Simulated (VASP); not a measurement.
# SiNi: single point with PBE

SiNi:

```xyz
8
Lattice="5.1731 0.0000 0.0000 0.0000 3.3381 0.0000 0.0000 0.0000 5.6049" Properties=species:S:1:pos:R:3 pbc="T T T"
Si    1.6620    2.5036    0.4624
Si    0.9245    0.8345    3.2649
Si    4.2486    2.5036    2.3400
Si    3.5111    0.8345    5.1425
Ni    0.0403    0.8345    1.0510
Ni    2.5463    2.5036    3.8535
Ni    2.6268    0.8345    1.7514
Ni    5.1328    2.5036    4.5539
```

```json
{
 "Program": "VASP 6.6.1",
 "Task": "single point",
 "Functional": "PBE",
 "Potentials or basis": "VASP PAW PBE potentials, release 64 (Si, Ni)",
 "Cutoff": "600 eV",
 "k mesh": "4 × 6 × 4",
 "Occupations": "gaussian, width 0.1 eV",
 "Spin": "no spin polarisation"
}
```

```json
{
 "Pressure": "1.7 GPa",
 "Largest force": "0.031 eV/Å",
 "Band gap on the k mesh": "zero (bands 28 and 29 overlap by 1.59 eV)"
}
```

Forces in eV/Å, atoms in the order of the input:
```
Si   0.010  0.000  0.013
Si  -0.010  0.000  0.013
Si   0.010  0.000 -0.013
Si  -0.010  0.000 -0.013
Ni   0.029  0.000  0.010
Ni  -0.029  0.000  0.010
Ni   0.029  0.000 -0.010
Ni  -0.029  0.000 -0.010
```

Stress tensor (GPa, compression positive):
```
3.01 0.00 0.00
0.00 0.61 0.00
0.00 0.00 1.52
```

Levels at points of the mesh, in eV from the Fermi level:
```
           k point  band 24  band 25  band 26  band 27  band 28  band 29  band 30  band 31  band 32  band 33
(0.00, 0.00, 0.00)    -1.88    -1.79    -1.09    -0.91    -0.90     0.63     1.29     3.45     4.12     4.25
(0.50, 0.00, 0.00)    -1.92    -1.78    -1.78     1.01     1.01     1.26     1.26     3.84     3.84     4.58
(0.00, 0.50, 0.00)    -2.02    -1.80    -1.80    -1.35    -1.35    -0.54    -0.54     2.05     2.05     2.60
(0.50, 0.50, 0.00)    -1.96    -1.62    -1.62    -1.62    -1.62     0.55     0.55     0.55     0.55     4.28
(0.00, 0.00, 0.50)    -2.00    -1.41    -1.41    -0.20    -0.20     1.12     1.12     3.34     3.34     4.51
(0.50, 0.00, 0.50)    -2.03    -1.01    -1.01     0.76     0.76     2.46     2.46     2.90     2.90     2.97
(0.00, 0.50, 0.50)    -1.90    -1.88    -1.88    -1.63    -1.63     0.20     0.20     1.37     1.37     2.43
(0.50, 0.50, 0.50)    -2.09    -1.79    -1.79    -1.79    -1.79     2.61     2.61     2.61     2.61     3.56
```

Wall time 2.7 min on 1 thread of Intel(R) Xeon(R) Processor (Emerald Rapids), with other jobs on the host, peak memory 0.29 GiB.

Spin polarisation is off, so any magnetic state and its effect on volume and gap are missing.
